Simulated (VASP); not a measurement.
Set up this calculation in VASP 6.6.1, as the native input.

* Task: relaxation of cell and atoms
* Functional: PBE
* Potentials or basis: VASP PAW PBE potentials, release 64 (Ba_sv, Ru_sv)
* Cutoff: 560 eV
* k mesh: 4 × 4 × 4
* Occupations: gaussian, width 0.1 eV
* Spin: no spin polarisation
* Dipole correction: no
* Further INCAR settings: ALGO = Normal; EDIFF = 1e-07; IBRION = 2; EDIFFG = -0.04; NSW = 90; ISIF = 3

The structure of BaRu3 lies in POSCAR:

```
BaRu3
1.0
    4.2139423755      0.0000000000      0.0000000000
    0.0000000000      4.2139423755      0.0000000000
    0.0000000000      0.0000000000      4.2139423755
Ba Ru
1 3
Direct
    0.0000000000      0.0000000000      0.0000000000
    0.0000000000      0.5000000000      0.5000000000
    0.5000000000      0.0000000000      0.5000000000
    0.5000000000      0.5000000000      0.0000000000
```

These files were run (other wordings do the same):

INCAR

```
PREC = Accurate
ENCUT = 560
EDIFF = 1E-7
ISMEAR = 0
SIGMA = 0.1
LREAL = False
LASPH = True
NELM = 120
ALGO = Normal
ISIF = 3
LWAVE = False
LCHARG = False
GGA = PE
IBRION = 2
NSW = 90
EDIFFG = -0.04
GGA_COMPAT = False
NELMIN = 4
```

KPOINTS

```
regular mesh
0
Gamma
  4 4 4
```

Potentials or basis: VASP PAW PBE potentials, release 64 (Ba_sv, Ru_sv).

Command:

```sh
$ cat potpaw_PBE.64/Ba_sv/POTCAR potpaw_PBE.64/Ru_sv/POTCAR > POTCAR
$ mpirun -np 1 vasp_std > vasp.out
```

Results of the run:

```
Relaxed volume                        : 18.50 Å³/atom
Relaxed cell                          : a = 4.198 Å, b = 4.198 Å, c = 4.198 Å, α = 90.00°, β = 90.00°, γ = 90.00°
Space group after relaxing (to 0.1 Å) : Pm-3m (No. 221)
Energy gained by relaxing             : 0.8 meV/atom
Ionic steps                           : 3
Pressure after relaxing               : 0.0 GPa
Band gap on the k mesh                : zero (bands 29 and 30 overlap by 1.43 eV)
```

Caveat: the k points lie up to 0.37 Å⁻¹ apart in the final cell, too coarse for converged energies and pressures of a metal; spin-orbit coupling is left out, which moves the levels of the heavy elements.

It took 66 s on 1 thread of Intel(R) Xeon(R) Platinum 8259CL CPU @ 2.50GHz (Skylake/Cascade Lake) (shared host), peak memory 0.22 GiB.
